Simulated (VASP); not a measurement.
# ZnSiP2 (I-42d) in VASP: a series of runs, part 2 of 2

VASP 6.6.1.

## 3. Single point, r2SCAN

This run uses another cell than the first one, of 17.74 Å³/atom.

The input, POSCAR:

```
ZnSiP2
1.0
   -2.6318571686      2.6318571686      5.1232653551
    2.6318571686     -2.6318571686      5.1232653551
    2.6318571686      2.6318571686     -5.1232653551
Zn P Si
2 4 2
Direct
    0.7500000000      0.2500000000      0.5000000000
    0.0000000000      0.0000000000      0.0000000000
    0.1423012000      0.6250000000      0.0173012000
    0.6076988000      0.1250000000      0.9826988000
    0.8750000000      0.8576988000      0.4826988000
    0.3750000000      0.3923012000      0.5173012000
    0.2500000000      0.7500000000      0.5000000000
    0.5000000000      0.5000000000      0.0000000000
```

The input, INCAR.step1:

```
SYSTEM = ZnSiP2
ALGO = Normal
EDIFF = 1E-5
ENCUT = 550
GGA = PE
GGA_COMPAT = .FALSE.
ISMEAR = -1
LASPH = .TRUE.
LCHARG = .FALSE.
LREAL = .FALSE.
LWAVE = .TRUE.
NBANDS = 36
NELM = 120
PREC = Accurate
SIGMA = 0.05
```

The input, INCAR.step2:

```
SYSTEM = ZnSiP2
ALGO = Normal
EDIFF = 1E-6
ENCUT = 550
GGA_COMPAT = .FALSE.
ISIF = 2
ISMEAR = -1
ISTART = 1
LASPH = .TRUE.
LCHARG = .TRUE.
LELF = .TRUE.
LMIXTAU = .TRUE.
LREAL = .FALSE.
LVHAR = .TRUE.
LWAVE = .FALSE.
METAGGA = R2SCAN
NBANDS = 36
NELM = 120
PREC = Accurate
SIGMA = 0.05
```

The input, KPOINTS:

```
k-points
0
G
  7 7 7
  0 0 0
```

Potentials or basis: VASP PAW PBE potentials, release 64 (Zn, P, Si).

On the command line:

```console
$ cat potpaw_PBE.64/Zn/POTCAR potpaw_PBE.64/P/POTCAR potpaw_PBE.64/Si/POTCAR > POTCAR
$ cp INCAR.step1 INCAR
$ mpirun -np 1 vasp_std > vasp.out
$ cp INCAR.step2 INCAR
$ mpirun -np 1 vasp_std > vasp.out
```

OUTCAR:

```text
SYSTEM = ZnSiP2
   EDIFF = 1E-6
   ENCUT = 550
   ISIF = 2
   ISMEAR = -1
   ISTART = 1
   LASPH = .TRUE.
   LREAL = .FALSE.
   METAGGA = R2SCAN
   NELM = 120
   PREC = Accurate

 ion  position               nearest neighbor table
   1  0.750  0.250  0.500-   3 2.31   5 2.31   6 2.31   4 2.31
   2  0.000  0.000  0.000-   6 2.31   3 2.31   4 2.31   5 2.31
   3  0.142  0.625  0.017-   7 2.21   8 2.21   2 2.31   1 2.31
   4  0.608  0.125  0.983-   7 2.21   8 2.21   1 2.31   2 2.31
   5  0.875  0.858  0.483-   7 2.21   8 2.21   2 2.31   1 2.31
[... 1152 lines left out ...]
  Total        6.0470659      6.0470659      5.9724186      0.0000000      0.0000000      0.0000000
  in kB       68.2533248     68.2533248     67.4107793      0.0000000      0.0000000      0.0000000
  external PRESSURE =      67.9724763 kB  Pullay stress =       0.0000000 kB

 VOLUME and BASIS-vectors are now :
 -----------------------------------------------------------------------------
  energy-cutoff  :      550.00
  volume of cell :      141.95
      direct lattice vectors                 reciprocal lattice vectors
    -2.631857169  2.631857169  5.123265355     0.000000000  0.189979915  0.097594008
     2.631857169 -2.631857169  5.123265355     0.189979915  0.000000000  0.097594008
     2.631857169  2.631857169 -5.123265355     0.189979915  0.189979915  0.000000000

 POSITION                                       TOTAL-FORCE (eV/Angst)
 -----------------------------------------------------------------------------------
      0.00000      2.63186      2.56163        -0.000000     -0.000000     -0.000000
      0.00000      0.00000      0.00000        -0.000000     -0.000000     -0.000000
      1.31593     -1.22486      3.84245        -0.000000     -0.160076     -0.000000
      1.31593      3.85672     -1.28082        -0.000000      0.160076      0.000000
      1.22486      1.31593      6.40408         0.160076      0.000000      0.000000
      1.40700      1.31593      1.28082        -0.160076     -0.000000     -0.000000
      2.63186      0.00000      2.56163        -0.000000     -0.000000     -0.000000
      0.00000      0.00000      5.12327        -0.000000      0.000000     -0.000000
 -----------------------------------------------------------------------------------
    total drift:                               -0.000001     -0.000001      0.000002

  FREE ENERGIE OF THE ION-ELECTRON SYSTEM (eV)
  ---------------------------------------------------
  free  energy   TOTEN  =       -74.3189439063 eV

  energy  without entropy=      -74.3189438972  energy(sigma->0) =      -74.31894390
```

Wall time 39 min (1 thread of AMD EPYC 9755, shared host); peak memory 0.45 GiB.

What came out:

```yaml
Free_energy: -74.3189 eV
Pressure: 6.8 GPa
Largest_force: 0.160 eV/Å
Band_gap_on_the_k_mesh: 1.44 eV
```

Forces in eV/Å, atoms in the order of the input:
```
Zn   0.000  0.000  0.000
Zn   0.000  0.000  0.000
P    0.000 -0.160  0.000
P    0.000  0.160  0.000
P    0.160  0.000  0.000
P   -0.160  0.000  0.000
Si   0.000  0.000  0.000
Si   0.000  0.000  0.000
```

Stress tensor (GPa, compression positive):
```
6.83 0.00 0.00
0.00 6.83 0.00
0.00 0.00 6.74
```

Caveat: the cell stands under pressure; the PAW data sets were made with another functional, which shifts forces and pressure a little. A k mesh can miss the band edges.

## 4. Single point, r2SCAN

This run uses another cell than the first one, of 18.12 Å³/atom.

POSCAR, as its differences from that of step 3:

```diff
@@ -2,5 +2,5 @@
 1.0
-   -2.6318571686      2.6318571686      5.1232653551
-    2.6318571686     -2.6318571686      5.1232653551
-    2.6318571686      2.6318571686     -5.1232653551
+   -2.6503919847      2.6503919847      5.1593458773
+    2.6503919847     -2.6503919847      5.1593458773
+    2.6503919847      2.6503919847     -5.1593458773
 Zn P Si
```

The input, INCAR.step1:

```
PREC = Accurate
ENCUT = 550
ISMEAR = -1
SIGMA = 0.05
LREAL = F
LASPH = T
NELM = 120
NBANDS = 36
GGA = PE
ALGO = Normal
EDIFF = 1E-5
LWAVE = T
LCHARG = F
GGA_COMPAT = F
```

The input, INCAR.step2:

```
PREC = Accurate
ENCUT = 550
EDIFF = 1E-6
ISMEAR = -1
SIGMA = 0.05
LREAL = F
LASPH = T
NELM = 120
ALGO = Normal
ISIF = 2
LWAVE = F
LCHARG = T
METAGGA = R2SCAN
LMIXTAU = T
LELF = T
LVHAR = T
NBANDS = 36
ISTART = 1
GGA_COMPAT = F
```

The input, KPOINTS:

```
Automatic mesh
0
Gamma
  7 7 7
```

On the command line:

```console
$ cat potpaw_PBE.64/Zn/POTCAR potpaw_PBE.64/P/POTCAR potpaw_PBE.64/Si/POTCAR > POTCAR
$ cp INCAR.step1 INCAR
$ mpirun -np 1 vasp_std > vasp.out
$ cp INCAR.step2 INCAR
$ mpirun -np 1 vasp_std > vasp.out
```

Wall time 46 min (1 thread of AMD EPYC 9755, shared host); peak memory 0.44 GiB.

It converged, with:

| Quantity | Value |
| --- | --- |
| Free energy | -74.4231 eV |
| Pressure | 4.3 GPa |
| Largest force | 0.102 eV/Å |
| Band gap on the k mesh | 1.49 eV |

Forces in eV/Å, atoms in the order of the input:
```
Zn   0.000  0.000  0.000
Zn   0.000  0.000  0.000
P    0.000 -0.102  0.000
P    0.000  0.102  0.000
P    0.102  0.000  0.000
P   -0.102  0.000  0.000
Si   0.000  0.000  0.000
Si   0.000  0.000  0.000
```

Levels at points of the mesh, in eV from the valence-band top:
| k point | band 24 | band 25 | band 26 | band 27 | band 28 | band 29 |
| --- | --- | --- | --- | --- | --- | --- |
| (0.00, 0.00, 0.00) | -0.13 | -0.13 | 0.00 | 1.49 | 2.15 | 3.61 |

Caveat: the cell stands under pressure; the PAW data sets were made with another functional, which shifts forces and pressure a little.

## 5. The runs side by side

```tsv
level	cell	cutoff (eV)	gap on the mesh (eV)	pressure (GPa)	largest force (eV/Å)
PBE	a = 6.465 Å, angles 130.9, 130.9, 72.0°, 8 atoms	500	1.32	2.2	0.02
r2SCAN	a = 6.333 Å, angles 130.9, 130.9, 72.0°, 8 atoms	550	1.44	6.8	0.16
r2SCAN	a = 6.377 Å, angles 130.9, 130.9, 72.0°, 8 atoms	550	1.49	4.3	0.10
```

Alike in all rows: task single point; potentials or basis VASP PAW PBE potentials, release 64 (Zn, P, Si); no spin polarisation; k mesh 7 × 7 × 7; smearing fermi-dirac 0.05 eV.

Caveats: the cell stands under pressure (at least some runs); the PAW data sets were made with another functional, which shifts forces and pressure a little (at least some runs).

Total energies depend on the potentials used, so only differences within one code and one set of settings carry meaning.
